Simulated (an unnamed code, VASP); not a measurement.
## Pd: VASP beside the unnamed code

```xyz
4
Lattice="2.7580 0.0000 0.0000 -1.3790 2.3885 0.0000 0.0000 0.0000 9.0662" Properties=species:S:1:pos:R:3 pbc="T T T"
Pd    0.0000    0.0000    0.0000
Pd    0.0000    1.5923    2.2665
Pd    0.0000    0.0000    4.5331
Pd    1.3790    0.7962    6.7996
```

Alike in both runs: functional r2SCAN; k mesh 12 × 12 × 4; occupations gaussian, width 0.1 eV; no spin polarisation.

The unnamed code relaxed the structure, and its values are those at the end. VASP's run is a single point on that final structure, the one shown.

|  | VASP | unnamed code |
| --- | --- | --- |
| version | VASP 6.6.1 | unnamed code |
| potentials or method | VASP PAW PBE potentials, release 64 (Pd) | scalar-relativistic, plane waves, PAW |
| plane-wave cutoff (eV) | 520 | 500 |
| valence electrons in the cell | 40 | 72 |

VASP gave:

```
gap on the k mesh at the Fermi level (eV) : none
pressure (GPa)                            : 0.8
```

Q: Estimate the unnamed code's values.

A: gap on the k mesh at the Fermi level (eV): none; pressure (GPa): 0.2.

VASP's potentials were made for PBE, not for r2SCAN. A gap of «none» marks a metal or a gap that the smearing closes. VASP's potentials hold 40 valence electrons a cell and the unnamed code's 72, so a difference there can come from the potentials and not from the codes.

Time and hardware:

- unnamed code: 156 s of wall time on 1 thread of an Intel Xeon at 2.5 GHz (Skylake/Cascade Lake), started by `dft run input.yaml --threads 1 --pin off --max-ram 2560MiB --backend cpu --events-out ev --progress --plain --runs-dir out`.

Each time is that of a single run on a host shared with other jobs, which can slow it. The unnamed code's time covers its whole relaxation, of 5 steps. The unnamed code was a development build. These times show the scale of the cost.
